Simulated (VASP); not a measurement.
## TaS2: single point with PBE+D3(BJ)

System: TaS2, a wire with vacuum.

```
Ta S
1.0
     6.67891    0.00000    0.00000
     0.00000   23.48460    0.00000
     0.00000    0.00000   16.30870
Ta S
8 16
Direct
  0.93837 0.75000 0.06132
  0.81164 0.25000 0.19322
  0.43836 0.75000 0.06132
  0.31164 0.25000 0.19322
  0.18838 0.75000 0.23528
  0.06167 0.25000 0.36620
  0.68838 0.75000 0.23528
  0.56165 0.25000 0.36620
  0.81161 0.31595 0.09129
  0.81161 0.18405 0.09129
  0.93843 0.68230 0.15974
  0.93843 0.81770 0.15974
  0.31161 0.31595 0.09129
  0.31161 0.18405 0.09129
  0.43842 0.68230 0.15974
  0.43842 0.81770 0.15974
  0.06163 0.31745 0.26734
  0.06163 0.18255 0.26734
  0.18834 0.67844 0.32949
  0.18834 0.82156 0.32949
  0.56163 0.31745 0.26734
  0.56163 0.18255 0.26734
  0.68833 0.67844 0.32949
  0.68833 0.82156 0.32949
```

- Program: VASP 6.6.1
- Task: single point
- Functional: PBE
- Dispersion: D3(BJ)
- Potentials or basis: VASP PAW PBE potentials, release 64 (Ta_pv, S)
- Cutoff: 520 eV
- k mesh: 1 × 1 × 1
- Occupations: fermi-dirac, width 0.05 eV
- Spin: no spin polarisation
- Dipole correction: no
- Further INCAR settings: LREAL = Auto; ALGO = Normal; EDIFF = 1e-07; NBANDS = 110

```json
{
 "Largest force": "0.437 eV/Å",
 "Dispersion energy per atom": "-0.175 eV"
}
```

Forces on the atoms (eV/Å):
```
Ta   0.001  0.000  0.113
Ta   0.000  0.000 -0.011
Ta   0.001  0.000  0.113
Ta   0.000  0.000 -0.011
Ta   0.001  0.000 -0.034
Ta   0.000  0.000  0.101
Ta   0.002  0.000 -0.034
Ta  -0.001  0.000  0.101
S   -0.001  0.437  0.006
S   -0.001 -0.437  0.006
S   -0.002  0.067 -0.059
S   -0.002 -0.067 -0.059
S   -0.001  0.437  0.006
S   -0.001 -0.437  0.006
S   -0.002  0.067 -0.060
S   -0.002 -0.067 -0.060
S    0.000  0.017 -0.054
S    0.000 -0.017 -0.054
S    0.002 -0.006  0.024
S    0.002  0.006  0.024
S   -0.001  0.017 -0.055
S   -0.001 -0.017 -0.055
S    0.002 -0.006  0.023
S    0.002  0.006  0.023
```

Levels at points of the mesh, in eV from the Fermi level:
```csv
k point,band 90,band 91,band 92,band 93,band 94,band 95
"(0.00, 0.00, 0.00)",-0.27,-0.23,-0.19,0.17,0.25,0.41
```

It took 23 min on 1 thread of AMD EPYC 7R32 (Zen 2) (shared host), peak memory 1.7 GiB.

Caveat: the k points lie up to 0.94 Å⁻¹ apart, too coarse for converged energies, forces and pressures; spin-orbit coupling is left out, which moves the levels of the heavy elements.
